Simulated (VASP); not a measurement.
Write the native input for VASP 6.6.1 that does the following.

* Task: single point
* Functional: PBEsol
* Potentials or basis: VASP PAW PBE potentials, release 64 (Sn_d, O)
* Cutoff: 520 eV
* k mesh: 6 × 6 × 8
* Occupations: gaussian, width 0.02 eV
* Spin: no spin polarisation
* Dipole correction: no
* Further INCAR settings: ALGO = Normal; EDIFF = 1e-06; NBANDS = 35

The structure of SnO2 lies in POSCAR:

```
SnO2
1.0
    4.7686576438      0.0000000000      0.0000000000
    0.0000000000      4.7700658055      0.0000000000
    0.0000000000      0.0000000000      3.1477395585
Sn O
2 4
Direct
    0.5000000000      0.5000000000      0.5000000000
    0.0000000000      0.0000000000      0.0000000000
    0.3052152471      0.3053607036      0.0000000000
    0.8052152471      0.1946392964      0.5000000000
    0.1947847529      0.8053607036      0.5000000000
    0.6947847529      0.6946392964      0.0000000000
```

This cell differs from its parent crystal: strain along c alone, the other axes held: -2.0 %, then relaxed in part.

The input as run:

INCAR

```
SYSTEM = SnO2
PREC = Accurate
ENCUT = 520
EDIFF = 1E-6
ISMEAR = 0
SIGMA = 0.02
LREAL = .FALSE.
LASPH = .TRUE.
NELM = 80
ALGO = Normal
ISIF = 2
LWAVE = .FALSE.
LCHARG = .TRUE.
GGA = PS
LELF = .TRUE.
LVHAR = .TRUE.
NBANDS = 35
```

KPOINTS

```
Automatic mesh
0
G
  6 6 8
  0 0 0
```

Potentials or basis: VASP PAW PBE potentials, release 64 (Sn_d, O).

Launch:

```console
$ cat potpaw_PBE.64/Sn_d/POTCAR potpaw_PBE.64/O/POTCAR > POTCAR
$ mpirun -np 1 vasp_std > vasp.out
```

It gave:

```yaml
Pressure: 5.6 GPa
Largest_force: 0.021 eV/Å
Band_gap_on_the_k_mesh: 1.19 eV
```

Caveat: the cell differs from its parent crystal (strain along c alone, the other axes held: -2.0 %, then relaxed in part); the stress differs along the axes, from 4 to 10 GPa; the PAW data sets were made with another functional, which shifts forces and pressure a little; spin-orbit coupling is left out, which moves the levels of the heavy elements.

It took 87 s on 1 thread of AMD EPYC 9R45 (Zen 5), on a shared host, peak memory 0.24 GiB.
